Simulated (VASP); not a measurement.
Crystal: Cd2I3.

```
Cd I
1.0
     6.25152    0.00000    0.00000
     0.00000    6.25152    0.00000
     0.00000    0.00000    5.84203
Cd I
2 3
Direct
  0.00000 0.50000 0.00000
  0.50000 0.00000 0.00000
  0.00000 0.00000 0.50000
  0.50000 0.50000 0.50000
  0.00000 0.00000 0.00000
```

The cell was generated, and may not be a known phase.

| Property | Result |
| --- | --- |
| Program | VASP 6.6.1 |
| Task | relaxation of cell and atoms |
| Functional | PBE |
| Potentials or basis | VASP PAW PBE potentials, release 64 (Cd, I) |
| Cutoff | 600 eV |
| k mesh | 6 × 6 × 6 |
| Occupations | gaussian, width 0.1 eV |
| Spin | no spin polarisation |

At the start: pressure 0.5 GPa; volume 45.66 Å³/atom.

**Question.** How do energy, volume and symmetry change on relaxing?

**Answer.** Over 7 steps the energy falls by 27.5 meV/atom and the volume is 45.16 Å³/atom (-1.1 %); space group P4/mmm (No. 123, to 0.1 Å) before and after.

Step by step:
```tsv
step	energy change (eV)	largest force (eV/Å)	pressure (GPa)	volume (Å³)
1	0.0000	0.0000	0.47	228.32
2	-0.1232	0.0000	-0.27	232.56
3	-0.1272	0.0000	-0.39	233.38
4	-0.1351	0.0000	-0.21	229.65
5	-0.1374	0.0000	-0.05	226.55
6	-0.1374	0.0000	-0.04	226.37
7	-0.1377	0.0000	0.01	225.80
```

Final structure:
```
Cd I
1.0
     6.08564    0.00000    0.00000
     0.00000    6.08564    0.00000
     0.00000    0.00000    6.09706
Cd I
2 3
Direct
  0.00000 0.50000 0.00000
  0.50000 0.00000 0.00000
  0.00000 0.00000 0.50000
  0.50000 0.50000 0.50000
  0.00000 0.00000 0.00000
```

Caveat: an odd number of electrons without spin polarisation forces a metal; a magnetic or distorted state may lie lower.

Timing: the PBE cell relaxation behind this (5 atoms in its input) took 11 min on one MPI rank of Intel Xeon 6975P-C (Granite Rapids). The command was `mpirun -np 1 vasp_std > vasp.out`. The host was shared with other jobs.
